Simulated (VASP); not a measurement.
LaZn:

```
CELL_PARAMETERS angstrom
3.76206 0.00000 0.00000
0.00000 3.76206 0.00000
0.00000 0.00000 3.76206
ATOMIC_POSITIONS crystal
La 0.50000 0.50000 0.50000
Zn 0.00000 0.00000 0.00000
```

```yaml
Program: VASP 6.6.1
Task: relaxation of cell and atoms
Functional: PBEsol
Potentials_or_basis: VASP PAW PBE potentials, release 64 (La, Zn)
Cutoff: 500 eV
k_mesh: 12 × 12 × 12
Occupations: gaussian, width 0.1 eV
Spin: no spin polarisation
```

At the start: pressure -2.8 GPa; volume 26.62 Å³/atom.

Question: Where does the relaxation end?

Answer: Over 3 steps the energy falls by 13.8 meV/atom and the volume is 25.11 Å³/atom (-5.7 %); space group Pm-3m (No. 221, to 0.1 Å) before and after.

The path:
```tsv
step	energy change (eV)	largest force (eV/Å)	pressure (GPa)	volume (Å³)
1	0.0000	0.0000	-2.79	53.24
2	-0.0269	0.0000	0.51	49.76
3	-0.0276	0.0000	0.01	50.21
```

Final structure:
```yaml
crystal:
  lattice:
    - [3.68930, 0.00000, 0.00000]
    - [0.00000, 3.68930, 0.00000]
    - [0.00000, 0.00000, 3.68930]
  atoms:
    - { symbol: La, position: [0.50000, 0.50000, 0.50000] }
    - { symbol: Zn, position: [0.00000, 0.00000, 0.00000] }
```

Caveat: the PAW data sets were made with another functional, which shifts forces and pressure a little.

Cost: the PBEsol cell relaxation behind this (2 atoms in its input) took 2.8 min of wall time on one MPI rank of Intel Xeon 8481C. Command: `mpirun -np 1 vasp_std > vasp.out`. The host was shared, so the time is rough.
